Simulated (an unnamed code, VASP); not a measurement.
## One calculation of MgO, two programs

File INCAR:

```
  PREC = Accurate
  ENCUT = 600
  EDIFF = 1E-6
  ISMEAR = 0
  SIGMA = 0.05
  LREAL = False
  LASPH = True
  NELM = 120
  ALGO = Normal
  ISIF = 2
  LWAVE = False
  LCHARG = False
  GGA = PE
  NBANDS = 16
  GGA_COMPAT = False
```

KPOINTS

```
regular mesh
0
Gamma
  9 9 6
```

The input POSCAR:

```
MgO
1.0
    3.4329000000      0.0000000000      0.0000000000
   -1.7164500000      2.9729786087      0.0000000000
    0.0000000000      0.0000000000      4.1857000000
Mg O
2 2
Direct
    0.6666666667      0.3333333333      0.7500000000
    0.3333333333      0.6666666667      0.2500000000
    0.6666666667      0.3333333333      0.2500000000
    0.3333333333      0.6666666667      0.7500000000
```

Input for the unnamed code:

```yaml
crystal:
  lattice:
    - [3.4329, 0.0, 0.0]
    - [-1.71645, 2.9729786087, 0.0]
    - [0.0, 0.0, 4.1857]
  atoms:
    - { symbol: Mg, position: [0.6666666667, 0.3333333333, 0.75] }
    - { symbol: Mg, position: [0.3333333333, 0.6666666667, 0.25] }
    - { symbol: O, position: [0.6666666667, 0.3333333333, 0.25] }
    - { symbol: O, position: [0.3333333333, 0.6666666667, 0.75] }
basis:
  ecutwfc: 520.0
kpoints:
  mp_grid: { grid: [9, 9, 6] }
hamiltonian:
  xc: pbe
scf:
  occupations: { method: gaussian, width: 0.05 }
output:
  forces: true
  stress: true
  eigenvalues: true
```

Alike in both runs: task single point; functional PBE; k mesh 9 × 9 × 6; occupations gaussian, width 0.05 eV; no spin polarisation.

|  | VASP | unnamed code |
| --- | --- | --- |
| version | VASP 6.6.1 | unnamed code |
| potentials or method | VASP PAW PBE potentials, release 64 (Mg, O) | scalar-relativistic, plane waves, PAW |
| plane-wave cutoff (eV) | 600 | 520 |
| valence electrons in the cell | 16 | 32 |

|  | VASP | unnamed code | unnamed code less VASP |
| --- | --- | --- | --- |
| gap on the k mesh at the Fermi level (eV) | 3.57 | 3.59 | +0.016 |
| least direct gap on the mesh (eV) | 3.57 | 3.59 | +0.016 |
| pressure (GPa) | 8.2 | 8.9 | +0.70 |
| traceless stress, the component that is largest in VASP (GPa) | -1.62 | -1.48 | +0.141 |

VASP's potentials hold 16 valence electrons a cell and the unnamed code's 32, so a difference there can come from the potentials and not from the codes.

Cost of the runs:

|  | unnamed code | VASP |
| --- | --- | --- |
| wall time | 2.5 s | not given |
| run on | 1 thread | 1 core |
| processor | Arm Neoverse V2 | Intel Xeon 8259CL |
| launch command | `dft run input.yaml --threads 1 --pin off --max-ram 2048MiB --backend cpu --events-out ev --progress --plain --runs-dir out` | `mpirun -np 1 vasp_std > vasp.out` |

Each run was timed once on a shared host, so it is rough. A run may also have computed things that aren't shown. The unnamed code was a development build.
